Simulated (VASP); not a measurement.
# MgSe (F-43m) in VASP: notebook, part 2 of 2

VASP 6.6.1. Earlier steps stand in the parts before.

**5. Single point, PBE**

INCAR

```
ALGO = Normal
EDIFF = 1E-6
ENCUT = 600
GGA = PE
GGA_COMPAT = F
ISIF = 2
ISMEAR = 0
LASPH = T
LCHARG = F
LREAL = F
LWAVE = F
NBANDS = 11
NELM = 120
PREC = Accurate
SIGMA = 0.1
```

KPOINTS

```
k-points
0
Gamma
  4 4 4
```

POSCAR

```
MgSe
1.0
    0.0000000000      2.9689276942      2.9689276942
    2.9689276942      0.0000000000      2.9689276942
    2.9689276942      2.9689276942      0.0000000000
Mg Se
1 1
Direct
    0.8180000000      0.9360000000      0.3220000000
    1.0680000000      1.1860000000      0.5720000000
```

Potentials or basis: VASP PAW PBE potentials, release 64 (Mg, Se).

Command:

```
> cat potpaw_PBE.64/Mg/POTCAR potpaw_PBE.64/Se/POTCAR > POTCAR
> mpirun -np 1 vasp_std > vasp.out
```

OUTCAR:

```text
EDIFF = 1E-6
   ENCUT = 600
   GGA = PE
   ISIF = 2
   ISMEAR = 0
   LASPH = T
   LREAL = F
   NELM = 120
   PREC = Accurate

 ion  position               nearest neighbor table
   1  0.818  0.936  0.322-   2 2.57   2 2.57   2 2.57   2 2.57
   2  0.068  0.186  0.572-   1 2.57   1 2.57   1 2.57   1 2.57

  LATTYP: Found a face centered cubic cell.
 ALAT       =     5.9378553884

  Lattice vectors:

 A1 = (   0.0000000000,   2.9689276942,   2.9689276942)
 A2 = (   2.9689276942,   0.0000000000,   2.9689276942)
 A3 = (   2.9689276942,   2.9689276942,   0.0000000000)

Analysis of symmetry for initial positions (statically):
=====================================================================
 Subroutine PRICEL returns:
 Original cell was already a primitive cell.

 Routine SETGRP: Setting up the symmetry group for a
 face centered cubic supercell.

 Subroutine GETGRP returns: Found 24 space group operations
 (whereof  1 operations were pure point group operations)
 out of a pool of 48 trial point group operations.

The static configuration has the point symmetry C_1 .
 The point group associated with its full space group is T_d .

Analysis of symmetry for dynamics (positions and initial velocities):
=====================================================================
 Subroutine PRICEL returns:
 Original cell was already a primitive cell.

 Routine SETGRP: Setting up the symmetry group for a
 face centered cubic supercell.

 Subroutine GETGRP returns: Found 24 space group operations
 (whereof  1 operations were pure point group operations)
 out of a pool of 48 trial point group operations.

The dynamic configuration has the point symmetry C_1 .
 The point group associated with its full space group is T_d .

 Subroutine INISYM returns: Found 24 space group operations
 (whereof  1 operations are pure point group operations),
 and found     1 'primitive' translations

----------------------------------------------------------------------------------------

                                     Primitive cell

  volume of cell :      52.3394

  direct lattice vectors                    reciprocal lattice vectors
     0.000000000  2.968927694  2.968927694    -0.168410972  0.168410972  0.168410972
     2.968927694  0.000000000  2.968927694     0.168410972 -0.168410972  0.168410972
     2.968927694  2.968927694  0.000000000     0.168410972  0.168410972 -0.168410972

  length of vectors
     4.198697811  4.198697811  4.198697811     0.291696361  0.291696361  0.291696361

  position of ions in fractional coordinates (direct lattice)
     0.818000000  0.936000000  0.322000000
     0.068000000  0.186000000  0.572000000

  ion indices of the primitive-cell ions
   primitive index   ion index
                 1           1
                 2           2

----------------------------------------------------------------------------------------

 KPOINTS: k-points

Automatic generation of k-mesh.
 Grid dimensions read from file:
 generate k-points for:    4    4    4

 Generating k-lattice:

  Cartesian coordinates                     Fractional coordinates (reciprocal lattice)
    -0.042102743  0.042102743  0.042102743     0.250000000  0.000000000  0.000000000
     0.042102743 -0.042102743  0.042102743     0.000000000  0.250000000  0.000000000
     0.042102743  0.042102743 -0.042102743     0.000000000  0.000000000  0.250000000
[... 23 lines left out ...]
   number of dos      NEDOS =    301   number of ions     NIONS =      2
   total plane-waves  NPLWV =  46656
   dimension x,y,z NGX =    36 NGY =   36 NGZ =   36
   dimension x,y,z NGXF=    72 NGYF=   72 NGZF=   72
   ions per type =               1   1
   NGX,Y,Z   is equivalent  to a cutoff of  14.25, 14.25, 14.25 a.u.
   NGXF,Y,Z  is equivalent  to a cutoff of  28.51, 28.51, 28.51 a.u.
 SYSTEM =  unknown system
   PREC   = accura    normal or accurate (medium, high low for compatibility)
   ISTART =      0    job   : 0-new  1-cont  2-samecut
   ICHARG =      2    charge: 1-file 2-atom 10-const
   ISPIN  =      1    spin polarized calculation?
   LNONCOLLINEAR =      F non collinear calculations
   LSORBIT =      F    spin-orbit coupling
   LASPH  =      T    aspherical Exc in radial PAW
   ENCUT  =  600.0 eV  44.10 Ry    6.64 a.u.   8.39  8.39  8.39*2*pi/ulx,y,z
   NELM   =    120;   NELMIN=  2; NELMDL= -5     # of ELM steps
   EDIFF  = 0.1E-05   stopping-criterion for ELM
   LREAL  =      F    real-space projection
   EDIFFG = 0.1E-04   stopping-criterion for IOM
   NSW    =      0    number of steps for IOM
   IBRION =     -1    ionic relax: 0-MD 1-quasi-New 2-CG
   NFREE  =      0    steps in history (QN), initial steepest desc. (CG)
   ISIF   =      2    stress and relaxation
   ISYM   =      2    0-nonsym 1-usesym 2-fastsym
   POTIM  = 0.5000    time-step for ionic-motion
   TEBEG  =    0.0;   TEEND  =   0.0 temperature during run
   PSTRESS=    0.0 pullay stress
   NELECT =       8.0000    total number of electrons
   NUPDOWN=      -1.0000    fix difference up-down
   EMIN   =  10.00;   EMAX   =-10.00  energy-range for DOS
   EFERMI =   0.00;   METHOD = LEGACY
   ISMEAR =     0;   SIGMA  =   0.10  broadening in eV -4-tet -1-fermi 0-gaus
   EFERMI_NEDOS =   21; number of points for ismear=-14 and -15
   IALGO  =     38    algorithm
   IMIX   =      4    mixing-type and parameters
     AMIX     =   0.40;   BMIX     =  1.00
     AMIX_MAG =   1.60;   BMIX_MAG =  1.00
  volume/ion in A,a.u.               =      26.17       176.60
  Fermi-wavevector in a.u.,A,eV,Ry     =   0.875310  1.654096 10.424342  0.766168
  Thomas-Fermi vector in A             =   1.994963
   LORBIT       =      0    0 simple, 1 ext, 2 COOP (PROOUT), +10 PAW based schemes
   GGA     = PE    functional components
   LHFCALC =     F    Hartree Fock is set to
   AEXX    =    0.0000 exact exchange contribution
   IVDW    =     0    specifies the selected vdW correction
   LEPSILON=     F    determine dielectric tensor
   LRPA    =     F    only Hartree local field effects (RPA)
 non-spin polarized calculation
 Gauss-broadening in eV      SIGMA  =   0.10
  energy-cutoff  :      600.00
  volume of cell :       52.34
 maximum number of plane-waves:      1807
 NGX is ok and might be reduce to    36
   NGX = 17   NGY = 17   NGZ = 17

 number of electron       8.0000000 magnetization

 Free energy of the ion-electron system (eV)
  ---------------------------------------------------
  ext. energy  EPLUGINS =         0.00000000
  ---------------------------------------------------
  free energy    TOTEN  =        -7.49236045 eV

  energy without entropy =       -7.49236045  energy(sigma->0) =       -7.49236045

 E-fermi :   1.1687     XC(G=0):  -8.1926

 val. band max:        0.7111917420   @ k =   0.0000   0.0000   0.0000
 cond. band min:       3.3653011627   @ k =   0.0000   0.0000   0.0000
 fundamental gap:      2.6541094207
 Fermi energy:         1.1686536698

 k-point     1 :       0.0000    0.0000    0.0000
  band No.  band energies     occupation
      1     -10.9018      2.00000
      2       0.7112      2.00000
      3       0.7112      2.00000
      4       0.7112      2.00000
      5       3.3653      0.00000
      6       7.8266      0.00000
      7       7.8266      0.00000
      8       7.8266      0.00000
      9      10.9999      0.00000
     10      10.9999      0.00000
     11      12.3998      0.00000
[... 85 lines left out ...]
 k-point     8 :      -0.2500    0.5000    0.2500
  band No.  band energies     occupation
      1     -10.1474      2.00000
      2      -1.7793      2.00000
      3      -1.1774      2.00000
      4      -0.6944      2.00000
      5       5.9124      0.00000
      6       7.8581      0.00000
      7       8.2560      0.00000
      8       8.4215      0.00000
      9      12.2476      0.00000
     10      13.5702      0.00000
     11      14.2228      0.00000

------------------------ aborting loop because EDIFF is reached ----------------------------------------

  FORCE on cell =-STRESS in cart. coord.  units (eV):
  Direction    XX          YY          ZZ          XY          YZ          ZX
  --------------------------------------------------------------------------------------
  -------------------------------------------------------------------------------------
  Total        0.4704433      0.4704433      0.4704433      0.0000000     -0.0000000     -0.0000000
  in kB       14.4008801     14.4008801     14.4008801      0.0000000     -0.0000000     -0.0000000
  external PRESSURE =      14.4008801 kB  Pullay stress =       0.0000000 kB

 VOLUME and BASIS-vectors are now :
 -----------------------------------------------------------------------------
  energy-cutoff  :      600.00
  volume of cell :       52.34
      direct lattice vectors                 reciprocal lattice vectors
     0.000000000  2.968927694  2.968927694    -0.168410972  0.168410972  0.168410972
     2.968927694  0.000000000  2.968927694     0.168410972 -0.168410972  0.168410972
     2.968927694  2.968927694  0.000000000     0.168410972  0.168410972 -0.168410972

 POSITION                                       TOTAL-FORCE (eV/Angst)
 -----------------------------------------------------------------------------------
      3.73491      3.38458      5.20750        -0.000000      0.000000      0.000000
      2.25045      1.90011      0.75411         0.000000     -0.000000     -0.000000
 -----------------------------------------------------------------------------------
    total drift:                                0.000000     -0.000000     -0.000000

  FREE ENERGIE OF THE ION-ELECTRON SYSTEM (eV)
  ---------------------------------------------------
  free  energy   TOTEN  =        -7.4923604534 eV

  energy  without entropy=       -7.4923604534  energy(sigma->0) =       -7.49236045
```

Wall time 17 s (1 thread of Intel Xeon 8259CL, shared host); peak memory 0.2 GiB.

What came out:

```yaml
Free_energy: -7.4924 eV
Pressure: 1.4 GPa
Band_gap_on_the_k_mesh: 2.65 eV, direct
```

Levels at points of the mesh, in eV from the valence-band top:
```tsv
k point	band 1	band 2	band 3	band 4	band 5	band 6	band 7	band 8	band 9
(0.00, 0.00, 0.00)	-11.61	0.00	0.00	0.00	2.65	7.12	7.12	7.12	10.29
(0.50, 0.00, 0.00)	-11.05	-3.22	-0.37	-0.37	4.23	6.93	6.93	8.20	11.60
(0.50, 0.50, 0.00)	-10.86	-2.95	-1.11	-1.11	3.42	4.89	10.75	11.30	11.30
```

Caveat: the k points lie up to 0.46 Å⁻¹ apart.

**6. The runs side by side**

| level | smearing | gap on the mesh (eV) | pressure (GPa) |
| --- | --- | --- | --- |
| BLYP | gaussian 0.1 eV | 2.78 | 2.9 |
| PBE+D4 | gaussian 0.01 eV | 2.65 | -0.2 |
| PBE | tetrahedron | 2.65 | 1.4 |
| PBE | gaussian 0.1 eV | 2.65 | 1.4 |

Alike in all rows: task single point; potentials or basis VASP PAW PBE potentials, release 64 (Mg, Se); no spin polarisation; cell as given; k mesh 4 × 4 × 4; cutoff (eV) 600.

Caveats: all runs use coarse meshes; the PAW data sets were made with another functional, which shifts forces and pressure a little (some runs).

Absolute energies hang on the potentials; compare differences alone.
